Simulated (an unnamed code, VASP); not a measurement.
# Mn2As2H in VASP and in the unnamed code

```
As Mn H
1.0
     1.99158    3.44951    0.00000
    -1.99158    3.44951    0.00000
     0.00000    0.00000    6.56382
As Mn H
2 2 1
Cartesian
  -0.0002 2.2998 1.7066
  0.0002 4.5992 4.8572
  -0.0002 2.2998 4.0696
  0.0002 4.5992 2.4943
  0.0000 0.0000 0.0000
```

Alike in both runs: task relaxation of cell and atoms; functional PBE; k mesh 5 × 5 × 3; occupations fermi-dirac, width 0.1255 eV; no spin polarisation.

|  | VASP | unnamed code |
| --- | --- | --- |
| version | VASP 6.6.1 | unnamed code |
| potentials or method | VASP PAW PBE potentials, release 64 (As, Mn_pv, H), cutoff 600 eV | PAW plane waves |
| valence electrons in the cell | 37 | 61 |

VASP gave:

```
gap on the k mesh at the Fermi level, each at its own relaxed structure (eV) : none
relaxed volume (Å³/atom)                                                     : 13.89
relaxed cell length with the largest relative difference (Å)                 : 3.387
```

Question: Estimate the unnamed code's values.

Answer: gap on the k mesh at the Fermi level, each at its own relaxed structure (eV): none; relaxed volume (Å³/atom): 13.90; relaxed cell length with the largest relative difference (Å): 3.388.

A gap of «none» marks a metal or a gap that the smearing closes. VASP's potentials hold 37 valence electrons a cell and the unnamed code's 61, so a difference there can come from the potentials and not from the codes. The unnamed code's warnings: structure snapped to symmetry.

The k mesh is coarse, so the values compare programs but aren't converged. Noted on VASP's run: the volume moved by over 15 %.
